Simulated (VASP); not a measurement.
A run of VASP 6.6.1 is set up as follows.

INCAR

```
PREC = Accurate
ENCUT = 520
EDIFF = 1E-6
ISMEAR = 0
SIGMA = 0.04
LREAL = False
LASPH = True
NELM = 120
ALGO = Normal
ISIF = 2
LWAVE = False
LCHARG = True
LDIPOL = True
IDIPOL = 3
DIPOL = 0.5 0.5 0.514
GGA = PS
IVDW = 12
LELF = True
LVHAR = True
LVACPOTAV = True
NBANDS = 30
GGA_COMPAT = False
NELMDL = -8
```

File KPOINTS:

```
Automatic mesh
0
Gamma
  12 12 1
```

The input POSCAR:

```
GaWS2N
1.0
    3.1512732020      0.0000000000      0.0000000000
   -1.5756366010      2.7290826472      0.0000000000
    0.0000000000      0.0000000000     21.3400000000
S W Ga N
2 1 1 1
Direct
    0.6666666667      0.3333333333      0.3567153044
    0.6666666667      0.3333333333      0.5030965578
    0.3333333333      0.6666666667      0.4299499743
    0.3333333333      0.6666666667      0.6404832523
    0.0000000000      0.0000000000      0.6419198598
```

Potentials or basis: VASP PAW PBE potentials, release 64 (S, W_sv, Ga_d, N).

The run is started by

```console
$ cat potpaw_PBE.64/S/POTCAR potpaw_PBE.64/W_sv/POTCAR potpaw_PBE.64/Ga_d/POTCAR potpaw_PBE.64/N/POTCAR > POTCAR
$ mpirun -np 1 vasp_std > vasp.out
```

(1) Predict the largest force.

(2) Predict the band gap on the k mesh.

Answers

(1) 0.015 eV/Å.

(2) 1.72 eV.

Caveat: the PAW data sets were made with another functional, which shifts forces and pressure a little; spin-orbit coupling is left out, which moves the levels of the heavy elements.

The PBEsol+D3(BJ) single point behind this (5 atoms in its input) took 3.8 min of wall time on one MPI rank of Intel Xeon 8481C. The host was shared with other jobs, which can slow a run.
